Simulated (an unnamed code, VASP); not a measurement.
## One calculation of KNi2, two programs

File INCAR:

```
PREC     = Accurate       # precision mode
ENCUT    = 600            # plane-wave cutoff, eV
EDIFF    = 1E-6           # SCF threshold, eV
ISMEAR   = 0              # smearing method
SIGMA    = 0.1            # smearing width, eV
LREAL    = False          # projectors in reciprocal space
LASPH    = True           # aspherical terms in the spheres
NELM     = 150            # most SCF steps
ALGO     = Normal         # electronic algorithm
ISIF     = 3              # what is computed and relaxed
LWAVE    = False          # write WAVECAR
LCHARG   = False          # write CHGCAR
ISPIN    = 2              # spin polarisation
MAGMOM   = 0 2 2          # initial moments
LORBIT   = 11             # projections on sites
LMAXMIX  = 4              # l up to which the mixer works
GGA      = PE             # functional
IBRION   = 2              # ionic algorithm
NSW      = 90             # ionic steps
EDIFFG   = -0.04          # ionic threshold
```

The input KPOINTS:

```
Automatic mesh
0
Gamma
  6 6 4
```

POSCAR

```
KNi2
1.0
    3.6677300100      0.0000000000      0.0000000000
   -1.8338650100      3.1763473600      0.0000000000
    0.0000000000      0.0000000000      4.2517448500
K Ni
1 2
Direct
    0.0000000000      0.0000000000      0.0000000000
    0.3333333300      0.6666666700      0.5000000000
    0.6666666700      0.3333333300      0.5000000000
```

Input for the unnamed code:

```yaml
crystal:
  lattice:
    - [3.66773001, 0.0, 0.0]
    - [-1.83386501, 3.17634736, 0.0]
    - [0.0, 0.0, 4.25174485]
  atoms:
    - { symbol: K, position: [0.0, 0.0, 0.0] }
    - { symbol: Ni, position: [0.33333333, 0.66666667, 0.5], spin: 2.0 }
    - { symbol: Ni, position: [0.66666667, 0.33333333, 0.5], spin: 2.0 }
basis:
  ecutwfc: 420
kpoints:
  mp_grid: { grid: [6, 6, 4] }
hamiltonian:
  xc: pbe
scf:
  occupations: { method: gaussian, width: 0.1 }
  lower_state_search: "off"
output:
  forces: true
  stress: true
  eigenvalues: true
  populations: true
magnetization:
  spin_polarized: true
relax:
  adjacent_minimum: "off"
  f_tol: 0.04
  max_steps: 70
  cell: { stress_tol: 0.4 }
```

Change from the starting cell: species swapped into the ErB2 type (P6/mmm, No. 191).

Alike in both runs: task relaxation of cell and atoms; functional PBE; k mesh 6 × 6 × 4; occupations gaussian, width 0.1 eV; collinear spin.

|  | VASP | unnamed code |
| --- | --- | --- |
| version | VASP 6.6.1 | unnamed code |
| potentials or method | VASP PAW PBE potentials, release 64 (K_sv, Ni) | scalar-relativistic, plane waves, PAW |
| plane-wave cutoff (eV) | 600 | 420 |
| valence electrons in the cell | 29 | 45 |

|  | VASP | unnamed code | unnamed code less VASP |
| --- | --- | --- | --- |
| gap on the k mesh at the Fermi level, each at its own relaxed structure (eV) | none | none | - |
| net moment per atom (μB) | 0.33 | 0.35 | +0.012 |
| size of the moment on the site where the two differ most (μB) | 0.57 | 0.61 | +0.042 |
| relaxed volume (Å³/atom) | 22.88 | 22.74 | -0.135 |
| relaxed length of the cell vector where the two differ most in proportion (Å) | 5.266 | 5.228 | -0.0374 |

Site moments also hang on the region over which each program counts them. A gap of «none» marks a metal or a gap that the smearing closes. VASP's potentials hold 29 valence electrons a cell and the unnamed code's 45, so a difference there can come from the potentials and not from the codes.

The k mesh is coarse, so the values compare programs but aren't converged. Noted on VASP's run: the volume moved by over 15 %.

How long it took:

- unnamed code: 48 s of wall time on 1 thread of an Intel Xeon Platinum 8259CL (Skylake/Cascade Lake), started by `dft run input.yaml --threads 1 --pin off --max-ram 2048MiB --backend cpu --events-out ev --progress --plain --runs-dir out`.

Each time is that of a single run on a host shared with other jobs, which can slow it. The unnamed code's time covers its whole relaxation, of 9 steps. The unnamed code was a development build.
